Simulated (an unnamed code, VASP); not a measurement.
## One calculation of BaZnSbF, two programs

Contents of POSCAR:

```
BaZnSbF
1.0
    4.5412652655      0.0000000000      0.0000000000
    0.0000000000      4.5412652655      0.0000000000
    0.0000000000      0.0000000000      9.9433110786
Ba Zn Sb F
2 2 2 2
Direct
    0.0000000000      0.5000000000      0.3507091586
    0.5000000000      0.0000000000      0.6492908414
    0.5000000000      0.5000000000      0.0000000000
    0.0000000000      0.0000000000      0.0000000000
    0.5000000000      0.0000000000      0.1650113303
    0.0000000000      0.5000000000      0.8349886697
    0.5000000000      0.5000000000      0.5000000000
    0.0000000000      0.0000000000      0.5000000000
```

The input INCAR.step1:

```
SYSTEM = BaZnSbF
PREC = Accurate ; ENCUT = 660
ISMEAR = -1 ; SIGMA = 0.02
LREAL = .False. ; LASPH = .True.
NELM = 120 ; NBANDS = 44
GGA = PE ; ALGO = Normal
EDIFF = 1E-5 ; LWAVE = .True.
LCHARG = .False. ; GGA_COMPAT = .False.
```

File INCAR.step2:

```
SYSTEM = BaZnSbF
PREC = Accurate ; ENCUT = 660
EDIFF = 1E-6 ; ISMEAR = -1
SIGMA = 0.02 ; LREAL = .False.
LASPH = .True. ; NELM = 120
ALGO = Normal ; ISIF = 2
LWAVE = .False. ; LCHARG = .False.
METAGGA = R2SCAN ; LMIXTAU = .True.
NBANDS = 44 ; ISTART = 1
GGA_COMPAT = .False.
```

File KPOINTS:

```
regular mesh
0
Gamma
  6 6 2
  0 0 0
```

Input for the unnamed code:

```yaml
crystal:
  lattice:
    - [4.5412652655, 0.0, 0.0]
    - [0.0, 4.5412652655, 0.0]
    - [0.0, 0.0, 9.9433110786]
  atoms:
    - { symbol: Ba, position: [0.0, 0.5, 0.3507091586] }
    - { symbol: Ba, position: [0.5, 0.0, 0.6492908414] }
    - { symbol: Zn, position: [0.5, 0.5, 0.0] }
    - { symbol: Zn, position: [0.0, 0.0, 0.0] }
    - { symbol: Sb, position: [0.5, 0.0, 0.1650113303] }
    - { symbol: Sb, position: [0.0, 0.5, 0.8349886697] }
    - { symbol: F, position: [0.5, 0.5, 0.5] }
    - { symbol: F, position: [0.0, 0.0, 0.5] }
kpoints:
  mp_grid: { grid: [6, 6, 2] }
hamiltonian:
  xc: r2scan
scf:
  occupations: { method: fermi_dirac, width: 0.02 }
  n_extra_bands: 6
output:
  forces: true
  stress: true
  eigenvalues: true
```

Alike in both runs: task single point; functional r2SCAN; k mesh 6 × 6 × 2; occupations fermi-dirac, width 0.02 eV; no spin polarisation.

|  | VASP | unnamed code |
| --- | --- | --- |
| version | VASP 6.6.1 | unnamed code |
| potentials or method | VASP PAW PBE potentials, release 64 (Ba_sv, Zn, Sb, F) | plane waves, PAW |
| plane-wave cutoff (eV) | 660 | 500 |
| valence electrons in the cell | 68 | 88 |

|  | VASP | unnamed code | unnamed code less VASP |
| --- | --- | --- | --- |
| pressure (GPa) | -2.4 | -2.8 | -0.41 |
| traceless stress, the component that is largest in VASP (GPa) | 0.22 | 0.23 | +0.006 |
| rms of the force components (eV/Å) | 0.085 | 0.097 | +0.0115 |

VASP's potentials were made for PBE, not for r2SCAN. Atom by atom the forces differ by 0.024 eV/Å (rms over components). VASP's potentials hold 68 valence electrons a cell and the unnamed code's 88, so a difference there can come from the potentials and not from the codes.

Spin-orbit coupling is off throughout.

How long it took:

|  | unnamed code | VASP |
| --- | --- | --- |
| wall time | 17 s | not given |
| run on | 2 threads | 1 core |
| processor | Arm Neoverse V2 | virtual AMD Turin |
| launch command | `dft run input.yaml --threads 2 --pin off --max-ram 3686MiB --backend cpu --events-out ev --progress --plain --runs-dir out` | `mpirun -np 1 vasp_std > vasp.out` |

Each run was timed once on a host shared with other jobs, which can slow it. A run may also have computed things that aren't shown. The unnamed code was a development build. These times show the scale of the cost.
